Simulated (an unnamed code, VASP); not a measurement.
One calculation of As, two programs

```
CELL_PARAMETERS angstrom
3.56523 0.00000 0.00000
-1.78262 3.08758 0.00000
0.00000 0.00000 5.94047
ATOMIC_POSITIONS crystal
As 0.00000 0.00000 0.80256
As 0.00000 0.00000 0.19744
As 0.33333 0.66667 0.61461
As 0.66667 0.33333 0.38539
```

Alike in both runs: task relaxation of cell and atoms; functional PBE; k mesh 6 × 6 × 4; occupations gaussian, width 0.1 eV; no spin polarisation.

|  | VASP | unnamed code |
| --- | --- | --- |
| version | VASP 6.6.1 | unnamed code |
| potentials or method | VASP PAW PBE potentials, release 64 (As), cutoff 600 eV | scalar-relativistic, plane waves, PAW |
| valence electrons in the cell | 20 | 60 |

The unnamed code gave:

* relaxed volume (Å³/atom): 26.99
* relaxed cell length with the largest relative difference (Å): 8.969

Question: What did VASP give for the same quantities?

Answer: Relaxed volume (Å³/atom): 28.66; relaxed cell length with the largest relative difference (Å): 9.861.

One of these differences is far larger than is usual between the two programs; its cause wasn't traced. VASP's potentials hold 20 valence electrons a cell and the unnamed code's 60, so a difference there can come from the potentials and not from the codes.

Noted on VASP's run: the volume moved by over 15 %.

How long it took:

- unnamed code: 98 s of wall time on 1 thread of an Arm Neoverse V1, started by `dft run input.yaml --threads 1 --pin off --max-ram 2560MiB --backend cpu --events-out ev --progress --plain --runs-dir out`.

Each run was timed once on a shared host, so it is rough. The unnamed code's time covers its whole relaxation, of 21 steps. The unnamed code was a development build.
